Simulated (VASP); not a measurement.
# Ge (I4_1/amd) in VASP: notebook

The runs below take Ge through single point, with r2SCAN.

Program: VASP 6.6.1. These are calculated values, not measurements. Logs are shortened: lines on timing, memory, paths and dates and some standing lists are left out, and cuts for length are marked.

## (1) The cell of the first run

The structure is tetragonal, space group I4_1/amd (No. 141). Conventional cell: a = 5.433 Å, b = 5.433 Å, c = 2.529 Å, α = 90.00°, β = 90.00°, γ = 90.00°. Ge (site symmetry -4m2) has 10 Ge at 2.53 to 3.31 Å within 3.4 Å.

## (2) Single point, r2SCAN

The input, POSCAR:

```
Ge
1.0
   -2.7167491961      2.7167491961      1.2643973610
    2.7167491961     -2.7167491961      1.2643973610
    2.7167491961      2.7167491961     -1.2643973610
Ge
2
Direct
    0.2500000000      0.7500000000      0.5000000000
    0.5000000000      0.5000000000      0.0000000000
```

The input, INCAR.step1:

```
PREC = Accurate
ENCUT = 550
ISMEAR = 0
SIGMA = 0.15
LREAL = F
LASPH = T
NELM = 120
NBANDS = 21
GGA = PE
ALGO = Normal
EDIFF = 1E-5
LWAVE = T
LCHARG = F
GGA_COMPAT = F
KPAR = 4
```

The input, INCAR.step2:

```
PREC = Accurate
ENCUT = 550
EDIFF = 1E-6
ISMEAR = 0
SIGMA = 0.15
LREAL = F
LASPH = T
NELM = 120
ALGO = Normal
ISIF = 2
LWAVE = F
LCHARG = F
METAGGA = R2SCAN
LMIXTAU = T
NBANDS = 21
ISTART = 1
GGA_COMPAT = F
KPAR = 4
```

The input, KPOINTS:

```
Automatic mesh
0
Gamma
  26 26 26
```

Potentials or basis: VASP PAW PBE potentials, release 64 (Ge_d).

Launch:

```console
$ cat potpaw_PBE.64/Ge_d/POTCAR > POTCAR
$ cp INCAR.step1 INCAR
$ mpirun -np 4 vasp_std > vasp.out
$ cp INCAR.step2 INCAR
$ mpirun -np 4 vasp_std > vasp.out
```

OUTCAR:

```text
PREC = Accurate
   ENCUT = 550
   EDIFF = 1E-6
   ISMEAR = 0
   LREAL = F
   LASPH = T
   NELM = 120
   ISIF = 2
   METAGGA = R2SCAN
   ISTART = 1

 ion  position               nearest neighbor table
   1  0.250  0.750  0.500-   2 2.79   2 2.79   2 2.79   2 2.79
   2  0.500  0.500  0.000-   1 2.79   1 2.79   1 2.79   1 2.79

  LATTYP: Found a body centered tetragonal cell.
 ALAT       =     5.4334983922
 C/A-ratio  =     0.4654082029

  Lattice vectors:

 A1 = (  -2.7167491961,   2.7167491961,   1.2643973610)
 A2 = (   2.7167491961,  -2.7167491961,   1.2643973610)
 A3 = (   2.7167491961,   2.7167491961,  -1.2643973610)

Analysis of symmetry for initial positions (statically):
=====================================================================
 Subroutine PRICEL returns:
 Original cell was already a primitive cell.

 Routine SETGRP: Setting up the symmetry group for a
 body centered tetragonal supercell.

 Subroutine GETGRP returns: Found 16 space group operations
 (whereof  8 operations were pure point group operations)
 out of a pool of 16 trial point group operations.

The static configuration has the point symmetry D_2d.
 The point group associated with its full space group is D_4h.

Analysis of symmetry for dynamics (positions and initial velocities):
=====================================================================
 Subroutine PRICEL returns:
 Original cell was already a primitive cell.

 Routine SETGRP: Setting up the symmetry group for a
 body centered tetragonal supercell.

 Subroutine GETGRP returns: Found 16 space group operations
 (whereof  8 operations were pure point group operations)
 out of a pool of 16 trial point group operations.

The dynamic configuration has the point symmetry D_2d.
 The point group associated with its full space group is D_4h.

 Subroutine INISYM returns: Found 16 space group operations
 (whereof  8 operations are pure point group operations),
 and found     1 'primitive' translations

----------------------------------------------------------------------------------------

                                     Primitive cell

  volume of cell :      37.3287

  direct lattice vectors                    reciprocal lattice vectors
    -2.716749196  2.716749196  1.264397361     0.000000000  0.184043489  0.395445305
     2.716749196 -2.716749196  1.264397361     0.184043489  0.000000000  0.395445305
     2.716749196  2.716749196 -1.264397361     0.184043489  0.184043489  0.000000000

  length of vectors
     4.044768606  4.044768606  4.044768606     0.436175418  0.436175418  0.260276798

  position of ions in fractional coordinates (direct lattice)
     0.250000000  0.750000000  0.500000000
     0.500000000  0.500000000  0.000000000

  ion indices of the primitive-cell ions
   primitive index   ion index
                 1           1
                 2           2

----------------------------------------------------------------------------------------

 KPOINTS: Automatic mesh

Automatic generation of k-mesh.
 Grid dimensions read from file:
 generate k-points for:   26   26   26

 Generating k-lattice:

  Cartesian coordinates                     Fractional coordinates (reciprocal lattice)
     0.000000000  0.007078596  0.015209435     0.038461538  0.000000000  0.000000000
     0.007078596  0.000000000  0.015209435     0.000000000  0.038461538  0.000000000
     0.007078596  0.007078596  0.000000000     0.000000000  0.000000000  0.038461538

  Length of vectors
     0.016775978  0.016775978  0.010010646

  Shift w.r.t. Gamma in fractional coordinates (k-lattice)
     0.000000000  0.000000000  0.000000000

 Subroutine IBZKPT returns following result:
 ===========================================

 Found   1330 irreducible k-points:

 Following reciprocal coordinates:
            Coordinates               Weight
  0.000000  0.000000  0.000000      1.000000
  0.038462  0.000000  0.000000      8.000000
  0.076923  0.000000  0.000000      8.000000
  0.115385  0.000000  0.000000      8.000000
  0.153846  0.000000  0.000000      8.000000
  0.192308 -0.000000  0.000000      8.000000
[... 16 lines left out ...]
  0.346154  0.038462  0.000000     16.000000
  0.384615  0.038462  0.000000     16.000000
 [... further k-points ...]
   k-points           NKPTS =   1330   k-points in BZ     NKDIM =   1330   number of bands    NBANDS=     21
   number of dos      NEDOS =    301   number of ions     NIONS =      2
   total plane-waves  NPLWV =  32768
   dimension x,y,z NGX =    32 NGY =   32 NGZ =   32
   dimension x,y,z NGXF=    64 NGYF=   64 NGZF=   64
   ions per type =               2
   NGX,Y,Z   is equivalent  to a cutoff of  13.15, 13.15, 13.15 a.u.
   NGXF,Y,Z  is equivalent  to a cutoff of  26.30, 26.30, 26.30 a.u.
 SYSTEM =  unknown system
   PREC   = accura    normal or accurate (medium, high low for compatibility)
   ISTART =      1    job   : 0-new  1-cont  2-samecut
   ICHARG =      0    charge: 1-file 2-atom 10-const
   ISPIN  =      1    spin polarized calculation?
   LNONCOLLINEAR =      F non collinear calculations
   LSORBIT =      F    spin-orbit coupling
   LASPH  =      T    aspherical Exc in radial PAW
   ENCUT  =  550.0 eV  40.42 Ry    6.36 a.u.   7.73  7.73  7.73*2*pi/ulx,y,z
   NELM   =    120;   NELMIN=  2; NELMDL=  0     # of ELM steps
   EDIFF  = 0.1E-05   stopping-criterion for ELM
   LREAL  =      F    real-space projection
   EDIFFG = 0.1E-04   stopping-criterion for IOM
   NSW    =      0    number of steps for IOM
   IBRION =     -1    ionic relax: 0-MD 1-quasi-New 2-CG
   NFREE  =      0    steps in history (QN), initial steepest desc. (CG)
   ISIF   =      2    stress and relaxation
   ISYM   =      2    0-nonsym 1-usesym 2-fastsym
   POTIM  = 0.5000    time-step for ionic-motion
   TEBEG  =    0.0;   TEEND  =   0.0 temperature during run
   PSTRESS=    0.0 pullay stress
   NELECT =      28.0000    total number of electrons
   NUPDOWN=      -1.0000    fix difference up-down
   EMIN   =  10.00;   EMAX   =-10.00  energy-range for DOS
   EFERMI =   0.00;   METHOD = LEGACY
   ISMEAR =     0;   SIGMA  =   0.15  broadening in eV -4-tet -1-fermi 0-gaus
   EFERMI_NEDOS =   21; number of points for ismear=-14 and -15
   IALGO  =     38    algorithm
   IMIX   =      4    mixing-type and parameters
     AMIX     =   0.40;   BMIX     =  1.00
     AMIX_MAG =   1.60;   BMIX_MAG =  1.00
  volume/ion in A,a.u.               =      18.66       125.95
  Fermi-wavevector in a.u.,A,eV,Ry     =   1.487465  2.810900 30.103580  2.212551
  Thomas-Fermi vector in A             =   2.600622
   LORBIT       =      0    0 simple, 1 ext, 2 COOP (PROOUT), +10 PAW based schemes
   METAGGA = R2SCAN    functional components
   LHFCALC =     F    Hartree Fock is set to
   AEXX    =    0.0000 exact exchange contribution
   IVDW    =     0    specifies the selected vdW correction
   LEPSILON=     F    determine dielectric tensor
   LRPA    =     F    only Hartree local field effects (RPA)
 non-spin polarized calculation
 Gauss-broadening in eV      SIGMA  =   0.15
  energy-cutoff  :      550.00
  volume of cell :       37.33
 maximum number of plane-waves:      1117
   NGX = 15   NGY = 15   NGZ = 15

 number of electron      28.0000002 magnetization

 Free energy of the ion-electron system (eV)
  ---------------------------------------------------
  ext. energy  EPLUGINS =         0.00000000
  ---------------------------------------------------
  free energy    TOTEN  =       -26.82166662 eV

  energy without entropy =      -26.81235236  energy(sigma->0) =      -26.81700949

 E-fermi :   6.5757     XC(G=0): -12.3129

 val. band max:        6.5743316412   @ k =  -0.4231   0.3462   0.0000
 cond. band min:       6.5780220207   @ k =  -0.3077  -0.4231   0.1923
 fundamental gap:      0.0036903795
 Fermi energy:         6.5757043436

 k-point     1 :       0.0000    0.0000    0.0000
  band No.  band energies     occupation
      1     -18.9915      2.00000
      2     -18.9689      2.00000
      3     -18.8909      2.00000
      4     -18.8238      2.00000
      5     -18.6900      2.00000
      6     -18.6782      2.00000
[... 13 lines left out ...]
     20      18.9026      0.00000
     21      19.1409      0.00000

 k-point     2 :       0.0385    0.0000    0.0000
  band No.  band energies     occupation
      1     -18.9861      2.00000
      2     -18.9635      2.00000
      3     -18.8896      2.00000
      4     -18.8229      2.00000
      5     -18.6902      2.00000
      6     -18.6826      2.00000
[... 13 lines left out ...]
     20      18.6001      0.00000
     21      18.8817      0.00000

 k-point     3 :       0.0769    0.0000    0.0000
  band No.  band energies     occupation
      1     -18.9704      2.00000
      2     -18.9476      2.00000
      3     -18.8857      2.00000
      4     -18.8205      2.00000
      5     -18.6921      2.00000
      6     -18.6915      2.00000
[... 13 lines left out ...]
     20      17.5965      0.00000
     21      19.0754      0.00000

 k-point     4 :       0.1154    0.0000    0.0000
  band No.  band energies     occupation
      1     -18.9452      2.00000
      2     -18.9230      2.00000
      3     -18.8787      2.00000
      4     -18.8165      2.00000
      5     -18.7048      2.00000
      6     -18.7037      2.00000
[... 13 lines left out ...]
     20      17.4728      0.00000
     21      19.5243      0.00000

 k-point     5 :       0.1538    0.0000    0.0000
  band No.  band energies     occupation
      1     -18.9123      2.00000
      2     -18.8953      2.00000
      3     -18.8650      2.00000
      4     -18.8112      2.00000
      5     -18.7211      2.00000
      6     -18.7182      2.00000
[... 13 lines left out ...]
     20      17.7688      0.00000
     21      19.6199      0.00000
[... 382 lines left out ...]
     20      15.6920      0.00000
     21      16.7544      0.00000

 k-point    22 :       0.3077    0.0385    0.0000
  band No.  band energies     occupation
      1     -18.8544      2.00000
      2     -18.8207      2.00000
      3     -18.8008      2.00000
      4     -18.7913      2.00000
      5     -18.7747      2.00000
      6     -18.7733      2.00000
[... 13 lines left out ...]
     20      15.1455      0.00000
     21      17.1280      0.00000

 k-point    23 :       0.3462    0.0385    0.0000
  band No.  band energies     occupation
      1     -18.8569      2.00000
      2     -18.8351      2.00000
      3     -18.8136      2.00000
      4     -18.7930      2.00000
      5     -18.7851      2.00000
      6     -18.7683      2.00000
[... 13 lines left out ...]
     20      15.7872      0.00000
     21      17.7168      0.00000

 k-point    24 :       0.3846    0.0385    0.0000
  band No.  band energies     occupation
      1     -18.8603      2.00000
      2     -18.8461      2.00000
      3     -18.8264      2.00000
      4     -18.7941      2.00000
      5     -18.7895      2.00000
      6     -18.7626      2.00000
[... 13 lines left out ...]
     20      16.9499      0.00000
     21      18.4039      0.00000

 [... further k-points ...]

------------------------ aborting loop because EDIFF is reached ----------------------------------------

  FORCE on cell =-STRESS in cart. coord.  units (eV):
  Direction    XX          YY          ZZ          XY          YZ          ZX
  --------------------------------------------------------------------------------------
  -------------------------------------------------------------------------------------
  Total       -0.8047406     -0.8047406      3.4100808      0.0000000      0.0000000      0.0000000
  in kB      -34.5401200    -34.5401200    146.3634325      0.0000000      0.0000000      0.0000000
  external PRESSURE =      25.7610642 kB  Pullay stress =       0.0000000 kB

 VOLUME and BASIS-vectors are now :
 -----------------------------------------------------------------------------
  energy-cutoff  :      550.00
  volume of cell :       37.33
      direct lattice vectors                 reciprocal lattice vectors
    -2.716749196  2.716749196  1.264397361     0.000000000  0.184043489  0.395445305
     2.716749196 -2.716749196  1.264397361     0.184043489  0.000000000  0.395445305
     2.716749196  2.716749196 -1.264397361     0.184043489  0.184043489  0.000000000

 POSITION                                       TOTAL-FORCE (eV/Angst)
 -----------------------------------------------------------------------------------
      2.71675      0.00000      0.63220        -0.000000     -0.000000     -0.000000
      0.00000      0.00000      1.26440         0.000000      0.000000      0.000000
 -----------------------------------------------------------------------------------
    total drift:                               -0.000000     -0.000000      0.000000

  FREE ENERGIE OF THE ION-ELECTRON SYSTEM (eV)
  ---------------------------------------------------
  free  energy   TOTEN  =       -26.8216666162 eV

  energy  without entropy=      -26.8123523607  energy(sigma->0) =      -26.81700949
```

It took 11 min on 4 MPI ranks of Intel Xeon Platinum 8488C (Sapphire Rapids), shared host; peak memory 0.9 GiB.

Results:

```yaml
Free_energy: -26.8217 eV
Pressure: 2.6 GPa
Band_gap_on_the_k_mesh: zero (bands 14 and 15 overlap by 4.28 eV)
```

Levels at points of the mesh, in eV from the Fermi level:
```csv
k point,band 12,band 13,band 14,band 15,band 16,band 17
"(0.00, 0.00, 0.00)",-6.15,-3.25,-3.25,3.21,6.11,6.11
"(0.50, 0.00, 0.00)",-6.00,-2.81,-2.64,-0.42,3.26,3.80
"(0.50, 0.50, 0.00)",-11.46,-0.42,-0.42,0.59,0.59,11.67
"(0.50, 0.50, 0.50)",-10.19,-6.27,-6.27,9.00,9.00,10.54
```

Caveat: the stress differs along the axes, from -3 to 15 GPa; the PAW data sets were made with another functional, which shifts forces and pressure a little.

## (3) Single point, r2SCAN

The input, POSCAR:

```
Ge
1.0
   -2.4217470188      2.4217470188      1.5912013098
    2.4217470188     -2.4217470188      1.5912013098
    2.4217470188      2.4217470188     -1.5912013098
Ge
2
Direct
    0.2500000000      0.7500000000      0.5000000000
    0.5000000000      0.5000000000      0.0000000000
```

The input, INCAR.step1:

```
SYSTEM = Ge
  PREC = Accurate
  ENCUT = 550
  ISMEAR = 0
  SIGMA = 0.15
  LREAL = .FALSE.
  LASPH = .TRUE.
  NELM = 120
  NBANDS = 21
  GGA = PE
  ALGO = Normal
  EDIFF = 1E-5
  LWAVE = .TRUE.
  LCHARG = .FALSE.
  GGA_COMPAT = .FALSE.
  KPAR = 4
```

The input, INCAR.step2:

```
SYSTEM = Ge
  PREC = Accurate
  ENCUT = 550
  EDIFF = 1E-6
  ISMEAR = 0
  SIGMA = 0.15
  LREAL = .FALSE.
  LASPH = .TRUE.
  NELM = 120
  ALGO = Normal
  ISIF = 2
  LWAVE = .FALSE.
  LCHARG = .TRUE.
  METAGGA = R2SCAN
  LMIXTAU = .TRUE.
  LVHAR = .TRUE.
  NBANDS = 21
  ISTART = 1
  GGA_COMPAT = .FALSE.
  KPAR = 4
```

The input, KPOINTS:

```
regular mesh
0
G
  26 26 26
  0 0 0
```

Potentials or basis: VASP PAW PBE potentials, release 64 (Ge_d).

Launch:

```console
$ cat potpaw_PBE.64/Ge_d/POTCAR > POTCAR
$ cp INCAR.step1 INCAR
$ mpirun -np 4 vasp_std > vasp.out
$ cp INCAR.step2 INCAR
$ mpirun -np 4 vasp_std > vasp.out
```

It took 9.6 min on 4 MPI ranks of AMD EPYC 9R45 (Zen 5), shared host; peak memory 0.87 GiB.

The run converged. Its results:

```
Free energy            : -26.9307 eV
Pressure               : 3.0 GPa
Band gap on the k mesh : zero (bands 14 and 15 overlap by 6.63 eV)
```

Stress tensor (GPa, compression positive):
```
 5.04  0.00  0.00
 0.00  5.04  0.00
 0.00  0.00 -1.22
```

Levels at points of the mesh, in eV from the Fermi level:
```tsv
k point	band 11	band 12	band 13	band 14	band 15	band 16	band 17	band 18
(0.00, 0.00, 0.00)	-13.94	-1.77	-1.67	-1.67	4.62	5.47	5.62	8.34
(0.50, 0.00, 0.00)	-9.73	-7.38	-2.35	-2.22	-1.42	2.62	4.28	6.63
(0.50, 0.50, 0.00)	-10.65	-10.65	1.13	1.13	4.01	4.01	5.37	5.37
(0.50, 0.50, 0.50)	-8.32	-8.32	-5.92	-5.92	2.70	2.70	13.06	13.06
```

Caveat: the stress differs along the axes, from -1 to 5 GPa; the PAW data sets were made with another functional, which shifts forces and pressure a little.

## (4) Single point, r2SCAN

The input, POSCAR:

```
Ge
1.0
   -2.6460207567      2.6460207567      1.3328957457
    2.6460207567     -2.6460207567      1.3328957457
    2.6460207567      2.6460207567     -1.3328957457
Ge
2
Direct
    0.2500000000      0.7500000000      0.5000000000
    0.5000000000      0.5000000000      0.0000000000
```

The input, INCAR.step1:

```
SYSTEM = Ge
ALGO     = Normal         ! electronic algorithm
EDIFF    = 1E-5           ! SCF threshold, eV
ENCUT    = 550            ! plane-wave cutoff, eV
GGA      = PE             ! functional
GGA_COMPAT= .FALSE.      
ISMEAR   = 0              ! smearing method
KPAR     = 4            
LASPH    = .TRUE.         ! aspherical terms in the spheres
LCHARG   = .FALSE.        ! write CHGCAR
LREAL    = .FALSE.        ! projectors in reciprocal space
LWAVE    = .TRUE.         ! write WAVECAR
NBANDS   = 21             ! bands
NELM     = 120            ! most SCF steps
PREC     = Accurate       ! precision mode
SIGMA    = 0.15           ! smearing width, eV
```

The input, INCAR.step2:

```
SYSTEM = Ge
ALGO     = Normal         ! electronic algorithm
EDIFF    = 1E-6           ! SCF threshold, eV
ENCUT    = 550            ! plane-wave cutoff, eV
GGA_COMPAT= .FALSE.      
ISIF     = 2              ! what is computed and relaxed
ISMEAR   = 0              ! smearing method
ISTART   = 1            
KPAR     = 4            
LASPH    = .TRUE.         ! aspherical terms in the spheres
LCHARG   = .FALSE.        ! write CHGCAR
LMIXTAU  = .TRUE.       
LREAL    = .FALSE.        ! projectors in reciprocal space
LWAVE    = .FALSE.        ! write WAVECAR
METAGGA  = R2SCAN         ! meta-GGA
NBANDS   = 21             ! bands
NELM     = 120            ! most SCF steps
PREC     = Accurate       ! precision mode
SIGMA    = 0.15           ! smearing width, eV
```

The input, KPOINTS:

```
k-points
0
G
  26 26 26
  0 0 0
```

Launch:

```console
$ cat potpaw_PBE.64/Ge_d/POTCAR > POTCAR
$ cp INCAR.step1 INCAR
$ mpirun -np 4 vasp_std > vasp.out
$ cp INCAR.step2 INCAR
$ mpirun -np 4 vasp_std > vasp.out
```

Run time: 16 min. Hardware: 4 MPI ranks of Intel Xeon Platinum 8488C (Sapphire Rapids), shared host; peak memory 0.89 GiB.

Results (log left out):

```yaml
Free_energy: -26.9780 eV
Pressure: 0.4 GPa
Band_gap_on_the_k_mesh: zero (bands 14 and 15 overlap by 5.04 eV)
```

Stress tensor (GPa, compression positive):
```
-2.18  0.00  0.00
 0.00 -2.18  0.00
 0.00  0.00  5.67
```

Levels at points of the mesh, in eV from the Fermi level:
| k point | band 10 | band 11 | band 12 | band 13 | band 14 | band 15 | band 16 | band 17 | band 18 | band 19 |
| --- | --- | --- | --- | --- | --- | --- | --- | --- | --- | --- |
| (0.00, 0.00, 0.00) | -25.16 | -13.88 | -5.10 | -2.85 | -2.85 | 3.50 | 7.12 | 7.12 | 9.81 | 10.35 |
| (0.50, 0.00, 0.00) | -25.16 | -7.70 | -6.30 | -2.70 | -2.47 | -0.98 | 3.01 | 3.73 | 5.67 | 8.95 |
| (0.50, 0.50, 0.00) | -25.23 | -11.19 | -11.19 | 0.12 | 0.12 | 1.40 | 1.40 | 9.62 | 9.62 | 12.94 |
| (0.50, 0.50, 0.50) | -25.25 | -9.68 | -9.68 | -6.17 | -6.17 | 8.37 | 8.37 | 10.37 | 10.37 | 15.71 |

Caveat: the stress differs along the axes, from -2 to 6 GPa; the PAW data sets were made with another functional, which shifts forces and pressure a little.

## (5) The runs side by side

| cell | gap on the mesh (eV) | pressure (GPa) |
| --- | --- | --- |
| a = 4.045 Å, angles 95.6, 95.6, 143.6°, 2 atoms | none | 2.6 |
| a = 3.776 Å, angles 100.2, 100.2, 130.2°, 2 atoms | none | 3.0 |
| a = 3.972 Å, angles 96.5, 96.5, 140.8°, 2 atoms | none | 0.4 |

Alike in all rows: task single point; level r2SCAN; potentials or basis VASP PAW PBE potentials, release 64 (Ge_d); no spin polarisation; k mesh 26 × 26 × 26; cutoff (eV) 550; smearing gaussian 0.15 eV.

Caveats: the PAW data sets were made with another functional, which shifts forces and pressure a little; the stress differs along the axes, from -3 to 15 GPa (at least some runs); the stress differs along the axes, from -1 to 5 GPa (at least some runs); the stress differs along the axes, from -2 to 6 GPa (at least some runs).

Absolute energies hang on the potentials; compare differences alone.
